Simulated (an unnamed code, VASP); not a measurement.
# Two plane-wave programs on W

```xyz
1
Lattice="-1.5772 1.5772 1.6245 1.5772 -1.5772 1.6245 1.5772 1.5772 -1.6245" Properties=species:S:1:pos:R:3 pbc="T T T"
W     0.0000    0.0000    0.0000
```

Change from the starting cell: strain +0.000 along x and y, +0.030 along z, atoms carried along.

Alike in both runs: task single point; functional PBEsol; k mesh 26 × 26 × 26; occupations gaussian, width 0.15 eV; no spin polarisation.

|  | VASP | unnamed code |
| --- | --- | --- |
| version | VASP 6.6.1 | unnamed code |
| potentials or method | VASP PAW PBE potentials, release 64 (W_sv) | scalar-relativistic, plane waves, PAW |
| plane-wave cutoff (eV) | 520 | 420 |
| valence electrons in the cell | 14 | 14 |

The unnamed code gave:

```
gap on the k mesh at the Fermi level (eV)                     : none
pressure (GPa)                                                : -8.9
traceless stress, the component that is largest in VASP (GPa) : -5.92
```

Task: What did VASP give for the same quantities?

Result: gap on the k mesh at the Fermi level (eV): none; pressure (GPa): -8.4; traceless stress, the component that is largest in VASP (GPa): -5.92.

VASP's potentials were made for PBE, not for PBEsol. A gap of «none» marks a metal or a gap that the smearing closes. With one functional, cell and mesh, what is left measures potentials, basis and numerics.

Neither program's run includes spin-orbit coupling.

How long it took:

|  | VASP | unnamed code |
| --- | --- | --- |
| wall time | not given | 22 s |
| run on | 1 core | 2 threads |
| processor | Intel Xeon Platinum 8559C (Emerald Rapids) | Intel Xeon at 2.5 GHz (Skylake/Cascade Lake) |
| launch command | `mpirun -np 1 vasp_std > vasp.out` | `dft run input.yaml --threads 2 --pin off --max-ram 5120MiB --backend cpu --events-out ev --progress --plain --runs-dir out` |

Each time is that of a single run on a shared host, so it is rough. A run may also have computed things that aren't shown. The unnamed code was a development build. These times show the scale of the cost.
